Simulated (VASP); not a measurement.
Write the native input for VASP 6.6.1 that does the following.

```yaml
Task: single point
Functional: r2SCAN
Potentials_or_basis: VASP PAW PBE potentials, release 64 (Cd, Te)
Cutoff: 550 eV
k_mesh: 4 × 4 × 4
Occupations: gaussian, width 0.01 eV
Spin: no spin polarisation
Dipole_correction: no
Further_INCAR_settings: ALGO = Normal; EDIFF = 1e-06; NBANDS = 16
```

The system is CdTe.

```
CELL_PARAMETERS angstrom
0.00000 3.27990 3.27990
3.27990 0.00000 3.27990
3.27990 3.27990 0.00000
ATOMIC_POSITIONS crystal
Cd 0.00000 0.00000 0.00000
Te 0.25000 0.25000 0.25000
```

One way to write it, as run:

POSCAR

```
CdTe
1.0
    0.0000000000      3.2799012430      3.2799012430
    3.2799012430      0.0000000000      3.2799012430
    3.2799012430      3.2799012430      0.0000000000
Cd Te
1 1
Direct
    0.0000000000      0.0000000000      0.0000000000
    0.2500000000      0.2500000000      0.2500000000
```

INCAR.step1

```
ALGO     = Normal         # electronic algorithm
EDIFF    = 1E-5           # SCF threshold, eV
ENCUT    = 550            # plane-wave cutoff, eV
GGA      = PE             # functional
GGA_COMPAT= F            
ISMEAR   = 0              # smearing method
LASPH    = T              # aspherical terms in the spheres
LCHARG   = F              # write CHGCAR
LREAL    = F              # projectors in reciprocal space
LWAVE    = T              # write WAVECAR
NBANDS   = 16             # bands
NELM     = 120            # most SCF steps
PREC     = Accurate       # precision mode
SIGMA    = 0.01           # smearing width, eV
```

INCAR.step2

```
ALGO     = Normal         # electronic algorithm
EDIFF    = 1E-6           # SCF threshold, eV
ENCUT    = 550            # plane-wave cutoff, eV
GGA_COMPAT= F            
ISIF     = 2              # what is computed and relaxed
ISMEAR   = 0              # smearing method
ISTART   = 1            
LASPH    = T              # aspherical terms in the spheres
LCHARG   = F              # write CHGCAR
LMIXTAU  = T            
LREAL    = F              # projectors in reciprocal space
LWAVE    = F              # write WAVECAR
METAGGA  = R2SCAN         # meta-GGA
NBANDS   = 16             # bands
NELM     = 120            # most SCF steps
PREC     = Accurate       # precision mode
SIGMA    = 0.01           # smearing width, eV
```

KPOINTS

```
k-points
0
Gamma
  4 4 4
```

Potentials or basis: VASP PAW PBE potentials, release 64 (Cd, Te).

The run is started by

```sh
$ cat potpaw_PBE.64/Cd/POTCAR potpaw_PBE.64/Te/POTCAR > POTCAR
$ cp INCAR.step1 INCAR
$ mpirun -np 1 vasp_std > vasp.out
$ cp INCAR.step2 INCAR
$ mpirun -np 1 vasp_std > vasp.out
```

It gave:

| Property | Result |
| --- | --- |
| Pressure | 0.2 GPa |
| Band gap on the k mesh | 1.15 eV, direct |

Caveat: the PAW data sets were made with another functional, which shifts forces and pressure a little; spin-orbit coupling is left out, which moves the levels of the heavy elements.

Wall time 89 s on 1 thread of Intel Xeon 8259CL, on a shared host, peak memory 0.22 GiB.
